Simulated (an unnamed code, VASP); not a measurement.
VO2: VASP beside the unnamed code

```xyz
6
Lattice="4.5956 0.0000 0.0000 0.0000 4.5956 0.0000 0.0000 0.0000 3.1042" Properties=species:S:1:pos:R:3 pbc="T T T"
V     2.2978    2.2978    1.5521
V     0.0000    0.0000    0.0000
O     0.9208    3.6748    1.5521
O     3.6748    0.9208    1.5521
O     3.2186    3.2186    0.0000
O     1.3770    1.3770    0.0000
```

Alike in both runs: task single point; functional PBE; k mesh 6 × 6 × 9; occupations fermi-dirac, width 0.05 eV; collinear spin.

|  | VASP | unnamed code |
| --- | --- | --- |
| version | VASP 6.6.1 | unnamed code |
| potentials or method | VASP PAW PBE potentials, release 64 (V_sv, O) | SPMS NC |
| plane-wave cutoff (eV) | 600 | 1034 |
| valence electrons in the cell | 50 | 50 |

VASP gave:

- gap on the k mesh at the Fermi level (eV): none
- pressure (GPa): -18.7
- traceless stress, the component that is largest in VASP (GPa): -10.40
- rms of the force components (eV/Å): 0.120
- net moment per atom (μB): 0.33
- size of the moment on the site where the two differ most (μB): 1.11

Question: What did the unnamed code give for the same quantities?

Answer: gap on the k mesh at the Fermi level (eV): none; pressure (GPa): -19.1; traceless stress, the component that is largest in VASP (GPa): -10.15; rms of the force components (eV/Å): 0.120; net moment per atom (μB): 0.33; size of the moment on the site where the two differ most (μB): 0.92.

Site moments also hang on the region over which each program counts them. Atom by atom the forces differ by 0.000 eV/Å (rms over components). A gap of «none» marks a metal or a gap that the smearing closes. With one functional, cell and mesh, what is left measures potentials, basis and numerics.

Time and hardware:

|  | VASP | unnamed code |
| --- | --- | --- |
| wall time | not given | 58 s |
| run on | 1 core | 2 threads |
| processor | virtual AMD Turin | AMD EPYC (Zen 3) |
| launch command | `mpirun -np 1 vasp_std > vasp.out` | `dft run input.yaml --threads 2 --pin off --max-ram 5120MiB --backend cpu --events-out ev --progress --plain --runs-dir out` |

Each time is that of a single run on a shared host, so it is rough. A run may also have computed things that aren't shown. The unnamed code was a development build.
